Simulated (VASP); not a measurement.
**Bi: electric field gradients with PBE**

Bi:

```xyz
2
Lattice="2.2467 1.2812 3.9361 -2.2993 1.3039 3.9588 -0.0066 -2.6444 3.9671" Properties=species:S:1:pos:R:3 pbc="T T T"
Bi   -0.0139   -0.0139    2.7744
Bi   -0.0454   -0.0454    9.0876
```

This cell differs from its parent crystal: equal xy, yz and zx shear strains of -1 %.

| Item | Value |
| --- | --- |
| Program | VASP 6.6.1 |
| Task | electric field gradients |
| Functional | PBE |
| Potentials or basis | VASP PAW PBE potentials, release 64 (Bi_d) |
| Cutoff | 520 eV |
| k mesh | 11 × 11 × 11 |
| Occupations | fermi-dirac, width 0.03 eV |
| Spin | no spin polarisation |
| Dipole correction | no |
| Further INCAR settings | ALGO = Normal; EDIFF = 1e-08; NBANDS = 22 |

```yaml
Pressure: 1.7 GPa
Largest_force: 0.209 eV/Å
Band_gap_on_the_k_mesh: zero (bands 15 and 16 overlap by 0.12 eV)
Largest_electric_field_gradient_by_atom: Bi -38.6 V/Å²
```

Forces on the atoms (eV/Å):
```
Bi   0.029  0.061  0.198
Bi  -0.029 -0.061 -0.198
```

Stress tensor (GPa, compression positive):
```
1.44 0.07 0.21
0.07 1.94 0.47
0.21 0.47 1.80
```

Levels at points of the mesh, in eV from the Fermi level:
```tsv
k point	band 13	band 14	band 15	band 16	band 17	band 18
(0.00, 0.00, 0.00)	-1.45	-1.26	-1.10	2.49	2.90	3.05
```

Electric field gradients, principal values (V/Å²):
```csv
atom,least,middle,greatest (by size)
1 Bi,14.541,24.084,-38.625
2 Bi,14.541,24.084,-38.625
```

Wall time 5.8 min on 4 MPI ranks on Oxide Virtual Turin-like Processor, with other jobs on the host, peak memory 0.81 GiB a rank.

Caveat: the cell differs from its parent crystal (equal xy, yz and zx shear strains of -1 %); without QUAD_EFG the Cq values of the log hold for a quadrupole moment of 1 mb, not for the nuclei; spin-orbit coupling is left out, which moves the levels of the heavy elements.
